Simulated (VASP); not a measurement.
**KTe2H: single point with PBE**

Crystal: KTe2H.

```
K H Te
1.0
    -3.34897    3.34897    4.02231
     3.34897   -3.34897    4.02231
     3.34897    3.34897   -4.02231
K H Te
2 2 4
Cartesian
  0.0000 0.0000 2.0112
  0.0000 0.0000 6.0335
  0.0000 3.3490 0.0000
  3.3490 0.0000 0.0000
  0.9431 4.2920 0.0000
  2.4059 0.9431 0.0000
  2.4059 -0.9431 4.0223
  0.9431 2.4059 4.0223
```

| Item | Value |
| --- | --- |
| Program | VASP 6.6.1 |
| Task | single point |
| Functional | PBE |
| Potentials or basis | VASP PAW PBE potentials, release 64 (K_sv, H, Te) |
| Cutoff | 400 eV |
| k mesh | 6 × 6 × 6 |
| Occupations | fermi-dirac, width 0.0109 eV |
| Spin | no spin polarisation |
| Dipole correction | no |
| k mesh for the DOS | 9 × 9 × 9 |
| Occupations for the DOS | tetrahedron |
| Further INCAR settings | ALGO = Normal; EDIFF = 1e-06; NBANDS = 32 |

| Property | Result |
| --- | --- |
| Valence electrons inside the program's atomic spheres | K 7.64; H 0.93; Te 3.69 |

Levels at points of the mesh, in eV from the Fermi level:
```tsv
k point	band 20	band 21	band 22	band 23	band 24	band 25
(0.00, 0.00, 0.00)	-1.77	-1.77	0.08	1.87	1.87	1.98
```

It took 4.8 min on 1 thread of Intel(R) Xeon(R) Processor (Emerald Rapids), on a shared host, peak memory 0.41 GiB.

Caveat: spin-orbit coupling is left out, which moves the levels of the heavy elements.
